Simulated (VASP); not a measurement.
Here is a VASP 6.6.1 calculation.

File POSCAR:

```
Si3N4
1.0
    7.6170000000      0.0000000000      0.0000000000
   -3.8085000000      6.5965155006      0.0000000000
    0.0000000000      0.0000000000      2.9134000000
Si N
6 8
Direct
    0.1740481890      0.7679425795      0.2500000000
    0.4061056095      0.1740481890      0.7500000000
    0.2320574205      0.4061056095      0.2500000000
    0.8259518110      0.2320574205      0.7500000000
    0.5938943905      0.8259518110      0.2500000000
    0.7679425795      0.5938943905      0.7500000000
    0.3333333333      0.6666666667      0.2500000000
    0.6666666667      0.3333333333      0.7500000000
    0.3297880509      0.0299998860      0.2500000000
    0.2997881649      0.3297880509      0.7500000000
    0.9700001140      0.2997881649      0.2500000000
    0.6702119491      0.9700001140      0.7500000000
    0.7002118351      0.6702119491      0.2500000000
    0.0299998860      0.7002118351      0.7500000000
```

File INCAR.step1:

```
PREC = Accurate
ENCUT = 580
ISMEAR = -1
SIGMA = 0.01
LREAL = F
LASPH = T
NELM = 120
NBANDS = 45
GGA = PE
ALGO = Normal
EDIFF = 1E-5
LWAVE = T
LCHARG = F
GGA_COMPAT = F
```

File INCAR.step2:

```
PREC = Accurate
ENCUT = 580
EDIFF = 1E-7
ISMEAR = -1
SIGMA = 0.01
LREAL = F
LASPH = T
NELM = 120
ALGO = Normal
ISIF = 2
LWAVE = F
LCHARG = F
METAGGA = R2SCAN
LMIXTAU = T
LEFG = T
NBANDS = 45
ISTART = 1
GGA_COMPAT = F
```

The input KPOINTS:

```
Automatic mesh
0
Gamma
  4 4 9
```

Potentials or basis: VASP PAW PBE potentials, release 64 (Si, N).

Command:

```console
$ cat potpaw_PBE.64/Si/POTCAR potpaw_PBE.64/N/POTCAR > POTCAR
$ cp INCAR.step1 INCAR
$ mpirun -np 1 vasp_std > vasp.out
$ cp INCAR.step2 INCAR
$ mpirun -np 1 vasp_std > vasp.out
```

**Question.** Estimate the largest force.

**Answer.** 0.052 eV/Å.

**Question.** Estimate the band gap on the k mesh.

**Answer.** 4.97 eV (least direct gap 5.16 eV).

**Question.** What does it give for the pressure?

**Answer.** -1.7 GPa.

Electric field gradients, principal values (V/Å²):
```
atom   least  middle  greatest (by size)
1 Si  -3.993  -5.655               9.648
2 Si  -3.993  -5.655               9.648
3 Si  -3.993  -5.655               9.648
4 Si  -3.993  -5.655               9.648
5 Si  -3.993  -5.655               9.648
6 Si  -3.993  -5.655               9.648
 7 N  23.496  23.497             -46.994
 8 N  23.496  23.497             -46.994
 9 N  20.856  25.923             -46.778
10 N  20.856  25.922             -46.778
11 N  20.856  25.922             -46.778
12 N  20.856  25.923             -46.778
13 N  20.856  25.922             -46.778
14 N  20.856  25.922             -46.778
```

Caveat: without QUAD_EFG the Cq values of the log hold for a quadrupole moment of 1 mb, not for the nuclei; the PAW data sets were made with another functional, which shifts forces and pressure a little. A k mesh can miss the band edges.

Timing: the VASP run behind this (14 atoms in its input) needed 23 min of wall time on one MPI rank of virtual AMD Turin. The host was shared, so the time is rough.
